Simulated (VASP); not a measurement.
Crystal: AgS.

```
Ag S
1.0
     0.00000    2.71740    2.71740
     2.71740    0.00000    2.71740
     2.71740    2.71740    0.00000
Ag S
1 1
Direct
  0.00000 0.00000 0.00000
  0.25000 0.25000 0.25000
```

```yaml
Program: VASP 6.6.1
Task: relaxation of cell and atoms
Functional: PBE
Potentials_or_basis: VASP PAW PBE potentials, release 64 (Ag, S)
Cutoff: 500 eV
k_mesh: 6 × 6 × 6
Occupations: gaussian, width 0.05 eV
Spin: no spin polarisation
```

At the start: pressure 11.8 GPa; volume 20.07 Å³/atom.

Question: How do energy, volume and symmetry change on relaxing?

Answer: Over 5 steps the energy falls by 95.8 meV/atom and the volume is 23.09 Å³/atom (+15.1 %); space group F-43m (No. 216, to 0.1 Å) before and after.

The path:
```
step  energy change (eV)  largest force (eV/Å)  pressure (GPa)  volume (Å³)
   1              0.0000                0.0000           11.75        40.13
   2             -0.1578                0.0000           -3.26        49.30
   3             -0.1916                0.0000            0.09        46.12
   4             -0.1916                0.0000           -0.08        46.25
   5             -0.1916                0.0000            0.02        46.17
```

Final structure:
```
Ag S
1.0
     0.00000    2.84742    2.84742
     2.84742    0.00000    2.84742
     2.84742    2.84742    0.00000
Ag S
1 1
Cartesian
  0.0000 0.0000 0.0000
  1.4237 1.4237 1.4237
```

Caveat: the volume moved by over 15 % at a fixed basis, so the end points are rough; an odd number of electrons without spin polarisation forces a metal; a magnetic or distorted state may lie lower.

The PBE cell relaxation behind this (2 atoms in its input) took 36 s of wall time on one MPI rank of Intel Xeon (Emerald Rapids). The command was `mpirun -np 1 vasp_std > vasp.out`. The host was shared with other jobs.
